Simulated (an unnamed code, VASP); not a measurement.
One calculation of YbFe3, two programs

```
Yb Fe
1.0
     3.91520    0.00000    0.00000
     0.00000    3.91520    0.00000
     0.00000    0.00000    3.91520
Yb Fe
1 3
Direct
  0.00000 0.00000 0.00000
  0.00000 0.50000 0.50000
  0.50000 0.50000 0.00000
  0.50000 0.00000 0.50000
```

Alike in both runs: task single point; functional PBE; k mesh 8 × 8 × 8; occupations gaussian, width 0.05 eV; collinear spin.

|  | VASP | unnamed code |
| --- | --- | --- |
| version | VASP 6.6.1 | unnamed code |
| potentials or method | VASP PAW PBE potentials, release 64 (Yb, Fe) | scalar-relativistic, plane waves, PAW |
| plane-wave cutoff (eV) | 520 | 420 |
| valence electrons in the cell | 48 | 72 |

```tsv
	VASP	unnamed code	unnamed code less VASP
gap on the k mesh at the Fermi level (eV)	none	none	-
pressure (GPa)	0.8	0.0	-0.78
net moment per atom (μB)	1.86	1.87	+0.004
size of the moment on the site where the two differ most (μB)	0.26	0.35	+0.084
```

Site moments also hang on the region over which each program counts them. A gap of «none» marks a metal or a gap that the smearing closes. VASP's potentials hold 48 valence electrons a cell and the unnamed code's 72, so a difference there can come from the potentials and not from the codes.

Neither program's run includes spin-orbit coupling.

How long it took:

|  | VASP | unnamed code |
| --- | --- | --- |
| wall time | not given | 28 s |
| run on | 1 core | 2 threads |
| processor | Intel Xeon 6975P-C (Granite Rapids) | Arm Neoverse V2 |
| launch command | `mpirun -np 1 vasp_std > vasp.out` | `dft run input.yaml --threads 2 --pin off --max-ram 2662MiB --backend cpu --events-out ev --progress --plain --runs-dir out` |

Each run was timed once on a shared host, so it is rough. A run may also have computed things that aren't shown. The unnamed code was a development build. These times show the scale of the cost.
